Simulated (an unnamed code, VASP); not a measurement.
# ZnS: VASP beside the unnamed code

File POSCAR:

```
ZnS
1.0
    3.8067217473      0.0000000000      0.0000000000
   -1.9033608736      3.2967177383      0.0000000000
    0.0000000000      0.0000000000     12.4914703042
Zn S
4 4
Direct
    0.3260084279      0.6613044637      0.0026940355
    0.3406582388      0.6720288696      0.5026940355
    0.6666666667      0.3333333333      0.2526940355
    0.6666666667      0.3333333333      0.7526940355
    0.3330231188      0.6664395739      0.1898059645
    0.3336435478      0.6668937594      0.6898059645
    0.6732463787      0.3381500168      0.4398059645
    0.6600869547      0.3285166499      0.9398059645
```

Contents of INCAR.step1:

```
SYSTEM = ZnS
PREC     = Accurate       ! precision mode
ENCUT    = 520            ! plane-wave cutoff, eV
ISMEAR   = 0              ! smearing method
SIGMA    = 0.05           ! smearing width, eV
LREAL    = .FALSE.        ! projectors in reciprocal space
LASPH    = .TRUE.         ! aspherical terms in the spheres
NELM     = 80             ! most SCF steps
NBANDS   = 46             ! bands
GGA      = PE             ! functional
ALGO     = Normal         ! electronic algorithm
EDIFF    = 1E-4           ! SCF threshold, eV
LWAVE    = .TRUE.         ! write WAVECAR
LCHARG   = .FALSE.        ! write CHGCAR
```

INCAR.step2

```
SYSTEM = ZnS
PREC     = Accurate       ! precision mode
ENCUT    = 520            ! plane-wave cutoff, eV
EDIFF    = 1E-6           ! SCF threshold, eV
ISMEAR   = 0              ! smearing method
SIGMA    = 0.05           ! smearing width, eV
LREAL    = .FALSE.        ! projectors in reciprocal space
LASPH    = .TRUE.         ! aspherical terms in the spheres
NELM     = 80             ! most SCF steps
ALGO     = Normal         ! electronic algorithm
ISIF     = 2              ! what is computed and relaxed
LWAVE    = .FALSE.        ! write WAVECAR
LCHARG   = .FALSE.        ! write CHGCAR
METAGGA  = R2SCAN         ! meta-GGA
LMIXTAU  = .TRUE.       
NBANDS   = 46             ! bands
ISTART   = 1
```

The input KPOINTS:

```
regular mesh
0
G
  6 6 2
  0 0 0
```

Input for the unnamed code:

```yaml
crystal:
  lattice:
    - [3.8067217473, 0.0, 0.0]
    - [-1.9033608736, 3.2967177383, 0.0]
    - [0.0, 0.0, 12.4914703042]
  atoms:
    - { symbol: Zn, position: [0.3260084279, 0.6613044637, 0.0026940355] }
    - { symbol: Zn, position: [0.3406582388, 0.6720288696, 0.5026940355] }
    - { symbol: Zn, position: [0.6666666667, 0.3333333333, 0.2526940355] }
    - { symbol: Zn, position: [0.6666666667, 0.3333333333, 0.7526940355] }
    - { symbol: S, position: [0.3330231188, 0.6664395739, 0.1898059645] }
    - { symbol: S, position: [0.3336435478, 0.6668937594, 0.6898059645] }
    - { symbol: S, position: [0.6732463787, 0.3381500168, 0.4398059645] }
    - { symbol: S, position: [0.6600869547, 0.3285166499, 0.9398059645] }
basis:
  ecutwfc: 500
kpoints:
  mp_grid: { grid: [6, 6, 2] }
hamiltonian:
  xc: r2scan
scf:
  occupations: { method: gaussian, width: 0.05 }
output:
  forces: true
  stress: true
  eigenvalues: true
```

Change from the starting cell: mode 4 (57.7 1/cm) frozen in, largest displacement +0.025 Å.

Alike in both runs: task single point; functional r2SCAN; k mesh 6 × 6 × 2; occupations gaussian, width 0.05 eV; no spin polarisation.

|  | VASP | unnamed code |
| --- | --- | --- |
| version | VASP 6.6.1 | unnamed code |
| potentials or method | VASP PAW PBE potentials, release 64 (Zn, S) | scalar-relativistic, plane waves, PAW |
| plane-wave cutoff (eV) | 520 | 500 |
| valence electrons in the cell | 72 | 72 |

|  | VASP | unnamed code | unnamed code less VASP |
| --- | --- | --- | --- |
| gap on the k mesh at the Fermi level (eV) | 2.78 | 2.78 | -0.010 |
| least direct gap on the mesh (eV) | 2.78 | 2.78 | -0.010 |
| pressure (GPa) | 0.0 | 0.0 | -0.04 |
| rms of the force components (eV/Å) | 0.010 | 0.006 | -0.0041 |

VASP's potentials were made for PBE, not for r2SCAN. Atom by atom the forces differ by 0.006 eV/Å (rms over components).

Run times:

- unnamed code: 29 s of wall time on 2 threads of an Arm Neoverse V2, started by `dft run input.yaml --threads 2 --pin off --max-ram 5120MiB --backend cpu --events-out ev --progress --plain --runs-dir out`.

Each run was timed once on a shared host, so it is rough. A run may also have computed things that aren't shown. The unnamed code was a development build. These times show the scale of the cost.
